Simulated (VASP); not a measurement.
Write the native input for VASP 6.6.1 that does the following.

| Property | Result |
| --- | --- |
| Task | single point |
| Functional | PBE |
| Potentials or basis | VASP PAW PBE potentials, release 64 (Ir, Rh_pv) |
| Cutoff | 520 eV |
| k mesh | 6 × 6 × 6 |
| Occupations | gaussian, width 0.1 eV |
| Spin | collinear spin, ferromagnetic start |
| Starting moments | [1.0, 1.0, 1.0, 1.0, 1.0] μB |
| Dipole correction | no |
| Further INCAR settings | ALGO = Fast; EDIFF = 1e-06; NBANDS = 46 |

The structure of IrRh4 lies in POSCAR:

```
IrRh4
1.0
   -3.0336385851      3.0336385851      1.9174809860
    3.0336385851     -3.0336385851      1.9174809860
    3.0336385851      3.0336385851     -1.9174809860
Ir Rh
1 4
Direct
    0.0000000000      0.0000000000      0.0000000000
    0.2006816562      0.6013261764      0.8020078325
    0.7993183438      0.3986738236      0.1979921675
    0.6013261764      0.7993183438      0.4006445202
    0.3986738236      0.2006816562      0.5993554798
```

The input as run:

INCAR

```
SYSTEM = IrRh4
PREC = Accurate
ENCUT = 520
EDIFF = 1E-6
ISMEAR = 0
SIGMA = 0.1
LREAL = .FALSE.
LASPH = .TRUE.
NELM = 150
ALGO = Fast
ISIF = 2
LWAVE = .FALSE.
LCHARG = .FALSE.
ISPIN = 2
MAGMOM = 1 1 1 1 1
LORBIT = 11
LMAXMIX = 4
GGA = PE
NBANDS = 46
```

KPOINTS

```
Automatic mesh
0
G
  6 6 6
  0 0 0
```

Potentials or basis: VASP PAW PBE potentials, release 64 (Ir, Rh_pv).

Command:

```sh
$ cat potpaw_PBE.64/Ir/POTCAR potpaw_PBE.64/Rh_pv/POTCAR > POTCAR
$ mpirun -np 1 vasp_std > vasp.out
```

It gave:

The pressure is 0.1 GPa, the largest force is 0.005 eV/Å and the net moment is 0.00 μB per cell. The valence electrons inside the program's atomic spheres are Ir 8.22; Rh 13.76.

Run time: 13 min on 1 thread of Intel Xeon 8259CL, with other jobs on the host, peak memory 0.32 GiB.
